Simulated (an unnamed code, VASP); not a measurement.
# Two plane-wave programs on Al3GaN4

POSCAR

```
Al3GaN4
1.0
    2.8847941204      0.0000000000      0.0000000000
    0.0000000000      2.8847941204      0.0000000000
    0.0000000000      0.0000000000      8.1723565709
Al Ga N
3 1 4
Direct
    0.5000000000      0.5000000000      0.7462985244
    0.0000000000      0.0000000000      0.5000000000
    0.5000000000      0.5000000000      0.2537014756
    0.0000000000      0.0000000000      0.0000000000
    0.0000000000      0.0000000000      0.2554997451
    0.5000000000      0.5000000000      0.0000000000
    0.0000000000      0.0000000000      0.7445002549
    0.5000000000      0.5000000000      0.5000000000
```

INCAR.step1

```
SYSTEM = Al3GaN4
PREC = Accurate
ENCUT = 520
ISMEAR = -1
SIGMA = 0.03
LREAL = .False.
LASPH = .True.
NELM = 60
NBANDS = 31
GGA = PE
ALGO = Normal
EDIFF = 1E-4
LWAVE = .True.
LCHARG = .False.
```

File INCAR.step2:

```
SYSTEM = Al3GaN4
PREC = Accurate
ENCUT = 520
EDIFF = 1E-6
ISMEAR = -1
SIGMA = 0.03
LREAL = .False.
LASPH = .True.
NELM = 60
ALGO = Normal
ISIF = 2
LWAVE = .False.
LCHARG = .False.
METAGGA = R2SCAN
LMIXTAU = .True.
LUSE_VDW = .True.
IVDW_NL = 2
BPARAM = 11.95
CPARAM = 0.0093
NBANDS = 31
ISTART = 1
```

Contents of KPOINTS:

```
Automatic mesh
0
Gamma
  10 10 4
  0 0 0
```

Input for the unnamed code:

```yaml
crystal:
  lattice:
    - [2.8847941204, 0.0, 0.0]
    - [0.0, 2.8847941204, 0.0]
    - [0.0, 0.0, 8.1723565709]
  atoms:
    - { symbol: Al, position: [0.5, 0.5, 0.7462985244] }
    - { symbol: Al, position: [0.0, 0.0, 0.5] }
    - { symbol: Al, position: [0.5, 0.5, 0.2537014756] }
    - { symbol: Ga, position: [0.0, 0.0, 0.0] }
    - { symbol: "N", position: [0.0, 0.0, 0.2554997451] }
    - { symbol: "N", position: [0.5, 0.5, 0.0] }
    - { symbol: "N", position: [0.0, 0.0, 0.7445002549] }
    - { symbol: "N", position: [0.5, 0.5, 0.5] }
kpoints:
  mp_grid: { grid: [10, 10, 4] }
  band_path:
    path:
      - [0.0, 0.0, 0.0]
      - [0.0, 0.5, 0.0]
      - [0.5, 0.5, 0.0]
      - [0.0, 0.0, 0.5]
      - [0.0, 0.5, 0.5]
      - [0.5, 0.5, 0.5]
    npoints: 1
hamiltonian:
  xc: r2scan
  dispersion: rvv10
scf:
  occupations: { method: fermi_dirac, width: 0.03 }
  n_extra_bands: 6
output:
  forces: true
  stress: true
  eigenvalues: true
```

Alike in both runs: task single point; functional r2SCAN; dispersion rVV10; k mesh 10 × 10 × 4; occupations fermi-dirac, width 0.03 eV; no spin polarisation.

|  | VASP | unnamed code |
| --- | --- | --- |
| version | VASP 6.6.1 | unnamed code |
| potentials or method | VASP PAW PBE potentials, release 64 (Al, Ga_d, N) | plane waves, PAW |
| plane-wave cutoff (eV) | 520 | 500 |
| valence electrons in the cell | 42 | 42 |

|  | VASP | unnamed code | unnamed code less VASP |
| --- | --- | --- | --- |
| gap on the k mesh at the Fermi level (eV) | 3.18 | 3.20 | +0.019 |
| pressure (GPa) | -0.1 | 0.0 | +0.09 |
| rms of the force components (eV/Å) | 0.012 | 0.001 | -0.0112 |

VASP's potentials were made for PBE, not for r2SCAN. Atom by atom the forces differ by 0.011 eV/Å (rms over components).

How long it took:

- unnamed code: 7.4 s of wall time on 4 threads of an Arm Neoverse V2, started by `dft run input.yaml --threads 4 --pin off --max-ram 4608MiB --backend cpu --events-out ev --progress --plain --runs-dir out`.

Each run was timed once on a shared host, so it is rough. A time includes anything else that the run computed. The unnamed code was a development build.
